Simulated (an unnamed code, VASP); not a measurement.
**Two plane-wave programs on SiO2**

```xyz
6
Lattice="4.0596 0.0000 0.0000 0.0000 4.0596 0.0000 0.0000 0.0000 2.5888" Properties=species:S:1:pos:R:3 pbc="T T T"
Si    0.0000    0.0000    0.0000
Si    2.0298    2.0298    1.2944
O     1.2312    1.2312    0.0000
O     0.7986    3.2610    1.2944
O     3.2610    0.7986    1.2944
O     2.8284    2.8284    0.0000
```

Change from the starting cell: hydrostatic strain -3.0%.

Alike in both runs: task single point; functional HSE06; k mesh 4 × 4 × 6; no spin polarisation.

```csv
,VASP,unnamed code
version,VASP 6.6.1,unnamed code
potentials or method,"VASP PAW PBE potentials, release 64 (Si, O)","plane waves, PAW"
plane-wave cutoff (eV),520,420
occupations,"gaussian, width 0.01 eV",fixed
valence electrons in the cell,32,32
```

|  | VASP | unnamed code | unnamed code less VASP |
| --- | --- | --- | --- |
| gap on the k mesh at the Fermi level (eV) | 9.11 | 9.11 | +0.001 |
| pressure (GPa) | 33.2 | 33.1 | -0.07 |
| traceless stress, the component that is largest in VASP (GPa) | 5.64 | 5.16 | -0.482 |
| rms of the force components (eV/Å) | 0.013 | 0.021 | +0.0084 |

Atom by atom the forces differ by 0.008 eV/Å (rms over components). Both programs put the cell under a high pressure, so it lies far from rest at this level. The unnamed code's warnings: stress exchange threshold loose, stress scf threshold loose.

Time and hardware:

|  | VASP | unnamed code |
| --- | --- | --- |
| wall time | not given | 9.4 s |
| run on | 4 cores (one MPI rank each) | 2 threads |
| processor | virtual AMD Turin | AMD EPYC 7R13 (Zen 3) |
| GPUs | none | 1 NVIDIA H100 GPU |
| launch command | `mpirun -np 4 vasp_std > vasp.out` | not recorded |

Each run was timed once on a host shared with other jobs, which can slow it. A time includes anything else that the run computed. The unnamed code was a development build. These times show the scale of the cost.
